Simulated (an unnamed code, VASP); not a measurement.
# Two plane-wave programs on Be3Se2O

```
CELL_PARAMETERS angstrom
5.31389 0.00000 0.00000
-2.65695 4.60196 0.00000
0.00000 0.00000 4.34624
ATOMIC_POSITIONS crystal
Be 0.50000 0.00000 0.00000
Be 0.50000 0.50000 0.00000
Be 0.00000 0.50000 0.00000
Se 0.66667 0.33333 0.67765
Se 0.33333 0.66667 0.32235
O 0.00000 0.00000 0.50000
```

Change from the starting cell: species swapped into the CsCu3S2 type (P-3m1, No. 164).

Alike in both runs: functional PBE; k mesh 3 × 3 × 2; occupations gaussian, width 0.15 eV; no spin polarisation.

The unnamed code relaxed the structure, and its values are those at the end. VASP's run is a single point on that final structure, the one shown.

|  | VASP | unnamed code |
| --- | --- | --- |
| version | VASP 6.6.1 | unnamed code |
| potentials or method | VASP PAW PBE potentials, release 64 (Be, Se, O), cutoff 600 eV | scalar-relativistic, plane waves, PAW |
| valence electrons in the cell | 24 | 44 |

The unnamed code gave:

| Property | Result |
| --- | --- |
| gap on the k mesh at the Fermi level (eV) | 0.12 |
| least direct gap on the mesh (eV) | 0.13 |
| pressure (GPa) | 0.3 |
| rms of the force components (eV/Å) | 0.004 |

Task: Estimate VASP's values.

Result: gap on the k mesh at the Fermi level (eV): 0.12; least direct gap on the mesh (eV): 0.13; pressure (GPa): 0.4; rms of the force components (eV/Å): 0.018.

VASP's potentials hold 24 valence electrons a cell and the unnamed code's 44, so a difference there can come from the potentials and not from the codes.

The k mesh is coarse, so the values compare programs but aren't converged.

Time and hardware:

- unnamed code: 22 s of wall time on 1 thread of an Arm Neoverse V2, started by `dft run input.yaml --threads 1 --pin off --max-ram 2560MiB --backend cpu --events-out ev --progress --plain --runs-dir out`.

Each run was timed once on a host shared with other jobs, which can slow it. The unnamed code's time covers its whole relaxation, of 12 steps. The unnamed code was a development build. These times show the scale of the cost.
